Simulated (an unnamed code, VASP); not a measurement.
Two plane-wave programs on Bi2Te3

```
CELL_PARAMETERS angstrom
7.06027 0.00000 0.00000
-3.53014 6.11438 0.00000
0.00000 0.00000 4.42487
ATOMIC_POSITIONS crystal
Bi 0.33333 0.66667 0.00000
Bi 0.66667 0.33333 0.50000
Te 0.15216 0.84784 0.50000
Te 0.15216 0.30433 0.50000
Te 0.69567 0.84784 0.50000
```

Alike in both runs: functional PBE; k mesh 6 × 6 × 8; occupations gaussian, width 0.1 eV; no spin polarisation.

The unnamed code relaxed the structure, and its values are those at the end. VASP's run is a single point on that final structure, the one shown.

|  | VASP | unnamed code |
| --- | --- | --- |
| version | VASP 6.6.1 | unnamed code |
| potentials or method | VASP PAW PBE potentials, release 64 (Bi_d, Te) | scalar-relativistic, plane waves, PAW |
| plane-wave cutoff (eV) | 520 | 420 |
| valence electrons in the cell | 48 | 78 |

|  | VASP | unnamed code | unnamed code less VASP |
| --- | --- | --- | --- |
| gap on the k mesh at the Fermi level (eV) | none | none | - |
| pressure (GPa) | -0.1 | 0.0 | +0.04 |
| rms of the force components (eV/Å) | 0.005 | 0.002 | -0.0031 |

A gap of «none» marks a metal or a gap that the smearing closes. VASP's potentials hold 48 valence electrons a cell and the unnamed code's 78, so a difference there can come from the potentials and not from the codes.

Spin-orbit coupling is off throughout.

Cost of the runs:

- unnamed code: 133 s of wall time on 1 thread of an Arm Neoverse V2, started by `dft run input.yaml --threads 1 --pin off --max-ram 2560MiB --backend cpu --events-out ev --progress --plain --runs-dir out`.

Each run was timed once on a host shared with other jobs, which can slow it. The unnamed code's time covers its whole relaxation, of 5 steps. The unnamed code was a development build.
